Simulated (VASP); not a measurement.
A run of VASP 6.6.1:

The input INCAR:

```
PREC = Accurate
ENCUT = 500
EDIFF = 1E-6
ISMEAR = 0
SIGMA = 0.02
LREAL = False
LASPH = True
NELM = 120
ALGO = Normal
ISIF = 2
LWAVE = False
LCHARG = True
GGA = PE
IVDW = 12
LELF = True
LVHAR = True
NBANDS = 16
GGA_COMPAT = False
```

KPOINTS

```
Automatic mesh
0
Gamma
  8 8 8
```

The input POSCAR:

```
ZnSe
1.0
    0.0000000000      2.8274968075      2.8274968075
    2.8274968075      0.0000000000      2.8274968075
    2.8274968075      2.8274968075      0.0000000000
Zn Se
1 1
Direct
    0.0000000000      0.0000000000      0.0000000000
    0.7500000000      0.7500000000      0.7500000000
```

Potentials or basis: VASP PAW PBE potentials, release 64 (Zn, Se).

Launch:

```console
$ cat potpaw_PBE.64/Zn/POTCAR potpaw_PBE.64/Se/POTCAR > POTCAR
$ mpirun -np 1 vasp_std > vasp.out
```

Hardware: 1 thread of Intel Xeon 8481C (shared host).

Problem. How long does it take, and how much memory?

Solution. Wall time 12 s on 1 thread of Intel Xeon 8481C, with other jobs on the host, peak memory 0.18 GiB. Counts: scf iterations 13, k points 29.
